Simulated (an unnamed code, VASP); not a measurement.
One calculation of SrAlO4, two programs

INCAR

```
ALGO     = Normal         # electronic algorithm
EDIFF    = 1E-7           # SCF threshold, eV
EDIFFG   = -0.08          # ionic threshold
ENCUT    = 600            # plane-wave cutoff, eV
GGA      = PE             # functional
GGA_COMPAT= F            
IBRION   = 2              # ionic algorithm
ISIF     = 3              # what is computed and relaxed
ISMEAR   = 0              # smearing method
LASPH    = T              # aspherical terms in the spheres
LCHARG   = F              # write CHGCAR
LREAL    = F              # projectors in reciprocal space
LWAVE    = F              # write WAVECAR
NELM     = 120            # most SCF steps
NELMIN   = 4            
NSW      = 36             # ionic steps
PREC     = Accurate       # precision mode
SIGMA    = 0.2            # smearing width, eV
```

KPOINTS

```
k-points
0
Gamma
  4 4 4
```

Contents of POSCAR:

```
SrAlO4
1.0
    5.0974725100      0.0000000000      0.0000000000
   -2.5487362600      4.4145406900      0.0000000000
    0.0000000000      0.0000000000      4.0419835500
Sr Al O
1 1 4
Direct
    0.6666666700      0.3333333300      0.0000000000
    0.0000000000      0.0000000000      0.0000000000
    0.3333333300      0.6666666700      0.0000000000
    0.6659166600      0.8329583300      0.5000000000
    0.1670416700      0.8329583300      0.5000000000
    0.1670416700      0.3340833400      0.5000000000
```

Input for the unnamed code:

```yaml
crystal:
  lattice:
    - [5.09747251, 0.0, 0.0]
    - [-2.54873626, 4.41454069, 0.0]
    - [0.0, 0.0, 4.04198355]
  atoms:
    - { symbol: Sr, position: [0.66666667, 0.33333333, 0.0] }
    - { symbol: Al, position: [0.0, 0.0, 0.0] }
    - { symbol: O, position: [0.33333333, 0.66666667, 0.0] }
    - { symbol: O, position: [0.66591666, 0.83295833, 0.5] }
    - { symbol: O, position: [0.16704167, 0.83295833, 0.5] }
    - { symbol: O, position: [0.16704167, 0.33408334, 0.5] }
basis:
  ecutwfc: 420
kpoints:
  mp_grid: { grid: [4, 4, 4] }
hamiltonian:
  xc: pbe
scf:
  occupations: { method: gaussian, width: 0.2 }
  lower_state_search: "off"
output:
  forces: true
  stress: true
  eigenvalues: true
relax:
  adjacent_minimum: "off"
  f_tol: 0.08
  max_steps: 16
  cell: { stress_tol: 0.8 }
```

Change from the starting cell: species swapped into the YFeNi4 type (P-6m2, No. 187).

Alike in both runs: task relaxation of cell and atoms; functional PBE; k mesh 4 × 4 × 4; occupations gaussian, width 0.2 eV; no spin polarisation.

```csv
,VASP,unnamed code
version,VASP 6.6.1,unnamed code
potentials or method,"VASP PAW PBE potentials, release 64 (Sr_sv, Al, O)","scalar-relativistic, plane waves, PAW"
plane-wave cutoff (eV),600,420
valence electrons in the cell,37,37
```

|  | VASP | unnamed code | unnamed code less VASP |
| --- | --- | --- | --- |
| gap on the k mesh at the Fermi level, each at its own relaxed structure (eV) | none | none | - |
| relaxed volume (Å³/atom) | 11.69 | 11.66 | -0.028 |
| relaxed length of the cell vector where the two differ most in proportion (Å) | 2.878 | 2.875 | -0.0028 |

A gap of «none» marks a metal or a gap that the smearing closes.

The k mesh is coarse, so the values compare programs but aren't converged. Noted on VASP's run: the volume moved by over 15 %.

How long it took:

|  | unnamed code | VASP |
| --- | --- | --- |
| wall time | 38 s | not given |
| run on | 1 thread | 1 core |
| processor | Intel Xeon Platinum 8259CL (Skylake/Cascade Lake) | Intel Xeon 8259CL |
| launch command | `dft run input.yaml --threads 1 --pin off --max-ram 2560MiB --backend cpu --events-out ev --progress --plain --runs-dir out` | `mpirun -np 1 vasp_std > vasp.out` |

Each run was timed once on a host shared with other jobs, which can slow it. The unnamed code's time covers its whole relaxation, of 9 steps. The unnamed code was a development build.
